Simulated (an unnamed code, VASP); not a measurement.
# Al2Cu in VASP and in the unnamed code

```
CELL_PARAMETERS angstrom
5.99235 0.00000 0.00000
0.00000 5.99235 0.00000
0.14486 0.00000 4.82870
ATOMIC_POSITIONS crystal
Al 0.15893 0.34100 0.00284
Al 0.15893 0.65900 0.50284
Al 0.84107 0.34100 0.49716
Al 0.84107 0.65900 0.99716
Al 0.65893 0.84100 0.50284
Al 0.65893 0.15900 0.00284
Al 0.34107 0.84100 0.99716
Al 0.34107 0.15900 0.49716
Cu 0.00000 0.00121 0.75000
Cu 0.00000 0.99879 0.25000
Cu 0.50000 0.50121 0.25000
Cu 0.50000 0.49879 0.75000
```

Change from the starting cell: shear of c along a, cell held, atoms relaxed: +3.0 %.

Alike in both runs: functional PBEsol; k mesh 6 × 6 × 8; occupations gaussian, width 0.1 eV; no spin polarisation.

The unnamed code relaxed the structure, and its values are those at the end. VASP's run is a single point on that final structure, the one shown.

|  | VASP | unnamed code |
| --- | --- | --- |
| version | VASP 6.6.1 | unnamed code |
| potentials or method | VASP PAW PBE potentials, release 64 (Al, Cu) | scalar-relativistic, plane waves, PAW |
| plane-wave cutoff (eV) | 520 | 420 |
| valence electrons in the cell | 68 | 100 |

The unnamed code gave:

- gap on the k mesh at the Fermi level (eV): none
- pressure (GPa): 0.0
- rms of the force components (eV/Å): 0.004

**Question.** Estimate VASP's values.

**Answer.** gap on the k mesh at the Fermi level (eV): none; pressure (GPa): 0.4; rms of the force components (eV/Å): 0.004.

VASP's potentials were made for PBE, not for PBEsol. A gap of «none» marks a metal or a gap that the smearing closes. With one functional, cell and mesh, what is left measures potentials, basis and numerics. VASP's potentials hold 68 valence electrons a cell and the unnamed code's 100, so a difference there can come from the potentials and not from the codes. The unnamed code's warnings: stress scf threshold loose.

Time and hardware:

- unnamed code: 151 s of wall time on 1 thread of an Arm Neoverse V1, started by `dft run input.yaml --threads 1 --pin off --max-ram 2560MiB --backend cpu --events-out ev --progress --plain --runs-dir out`.

Each time is that of a single run on a host shared with other jobs, which can slow it. The unnamed code's time covers its whole relaxation, of 2 steps. The unnamed code was a development build.
